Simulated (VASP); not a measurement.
InAs: relaxation of cell and atoms with PBEsol

The system is InAs.

```
In As
1.0
     0.00000    2.84055    2.84055
     2.84055    0.00000    2.84055
     2.84055    2.84055    0.00000
In As
1 1
Direct
  0.00000 0.00000 0.00000
  0.25000 0.25000 0.25000
```

| Quantity | Value |
| --- | --- |
| Program | VASP 6.6.1 |
| Task | relaxation of cell and atoms |
| Functional | PBEsol |
| Potentials or basis | VASP PAW PBE potentials, release 64 (In_d, As) |
| Cutoff | 500 eV |
| k mesh | 10 × 10 × 10 |
| Occupations | gaussian, width 0.02 eV |
| Spin | no spin polarisation |
| Target pressure | 25 GPa |
| Dipole correction | no |
| Further INCAR settings | ALGO = Normal; EDIFF = 1e-07; IBRION = 2; EDIFFG = -0.004; NSW = 70; ISIF = 3 |

| Property | Result |
| --- | --- |
| Relaxed volume | 21.99 Å³/atom |
| Relaxed cell | a = 3.962 Å, b = 3.962 Å, c = 3.962 Å, α = 60.00°, β = 60.00°, γ = 60.00° |
| Space group after relaxing (to 0.1 Å) | F-43m (No. 216) |
| Energy change on relaxing (the run minimises the enthalpy) | +126.6 meV/atom |
| Ionic steps | 4 |
| Pressure after relaxing | 25.0 GPa |
| Band gap on the k mesh | 0.86 eV |

The path:
```csv
step,energy change (eV),largest force (eV/Å),pressure (GPa),volume (Å³)
1,0.0000,0.0000,18.96,45.84
2,0.9911,0.0000,41.00,40.34
3,0.2458,0.0000,24.81,44.03
4,0.2532,0.0000,24.98,43.98
```

Final structure:
```
CELL_PARAMETERS angstrom
0.00000 2.80170 2.80170
2.80170 0.00000 2.80170
2.80170 2.80170 0.00000
ATOMIC_POSITIONS crystal
In 0.00000 0.00000 0.00000
As 0.25000 0.25000 0.25000
```

Levels at points of the mesh, in eV from the valence-band top:
| k point | band 6 | band 7 | band 8 | band 9 | band 10 | band 11 | band 12 | band 13 |
| --- | --- | --- | --- | --- | --- | --- | --- | --- |
| (0.00, 0.00, 0.00) | -13.67 | 0.00 | 0.00 | 0.00 | 0.86 | 3.87 | 3.87 | 3.87 |
| (0.50, 0.00, 0.00) | -11.31 | -7.24 | -1.40 | -1.40 | 1.37 | 4.66 | 4.66 | 6.75 |
| (0.50, 0.50, 0.00) | -10.50 | -7.05 | -3.26 | -3.26 | 0.97 | 1.85 | 10.71 | 10.85 |

Wall time 2.4 min on 1 thread of Intel Xeon 8481C, on a shared host, peak memory 0.19 GiB.

Caveat: the cell is relaxed towards a set pressure, so the run minimises the enthalpy, not the energy; the PAW data sets were made with another functional, which shifts forces and pressure a little; spin-orbit coupling is left out, which moves the levels of the heavy elements. A k mesh can miss the band edges.
